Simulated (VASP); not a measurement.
A run of VASP 6.6.1 is set up as follows.

The input INCAR:

```
SYSTEM = CdS
PREC = Accurate ; ENCUT = 600
EDIFF = 1E-8 ; ISMEAR = 0
SIGMA = 0.01 ; LREAL = .FALSE.
LASPH = .TRUE. ; NELM = 100
ALGO = Normal ; ISIF = 3
LWAVE = .FALSE. ; LCHARG = .FALSE.
METAGGA = R2SCAN ; LMIXTAU = .TRUE.
IBRION = 6 ; NFREE = 2
POTIM = 0.015 ; NSW = 1
```

Contents of KPOINTS:

```
Automatic mesh
0
G
  8 8 8
  0 0 0
```

File POSCAR:

```
CdS
1.0
    0.0000000000      2.6401667406      2.6401667406
    2.6401667406      0.0000000000      2.6401667406
    2.6401667406      2.6401667406      0.0000000000
Cd S
1 1
Direct
    0.0000000000      0.0000000000      0.0000000000
    0.5000000000      0.5000000000      0.5000000000
```

Potentials or basis: VASP PAW PBE potentials, release 64 (Cd, S).

The run is started by

```console
$ cat potpaw_PBE.64/Cd/POTCAR potpaw_PBE.64/S/POTCAR > POTCAR
$ mpirun -np 1 vasp_std > vasp.out
```

Problem. Predict the elastic constants C11, C12, C44.

Solution. 231, 79, 38 GPa.

Problem. Estimate the Voigt bulk modulus.

Solution. 129 GPa.

Problem. What does it give for the highest phonon frequency at Γ, LO-TO splitting left out?

Solution. 200 cm⁻¹.

Elastic tensor in Voigt notation (GPa, in the Cartesian axes of the cell as first typed):
```
231  79  79   0   0   0
 79 231  79   0   0   0
 79  79 231   0   0   0
  0   0   0  38   0   0
  0   0   0   0  38   0
  0   0   0   0   0  38
```

Pressure term: the cell is under a pressure of 10.7 GPa, the mean of the first three numbers on OUTCAR's first "in kB" line. By the convention of its IBRION = 6 tables, VASP leaves the pressure out of the nine constants of the upper-left block (C11, C12, …, C33). The slopes of stress against strain, which give the moduli and decide stability, include it. So 10.7 GPa was added to those nine, and the others, such as C44, are unchanged. That makes C11 231 GPa in place of 221, and the Voigt bulk modulus 129 GPa in place of 119.

Caveat: the cell is under stress, which shifts elastic constants; the PAW data sets were made with another functional, which shifts forces and pressure a little.

Time and hardware: the r2SCAN elastic-constant run behind this (2 atoms in its input) needed 1.9 h on one MPI rank of virtual AMD Turin. The host was shared with other jobs.
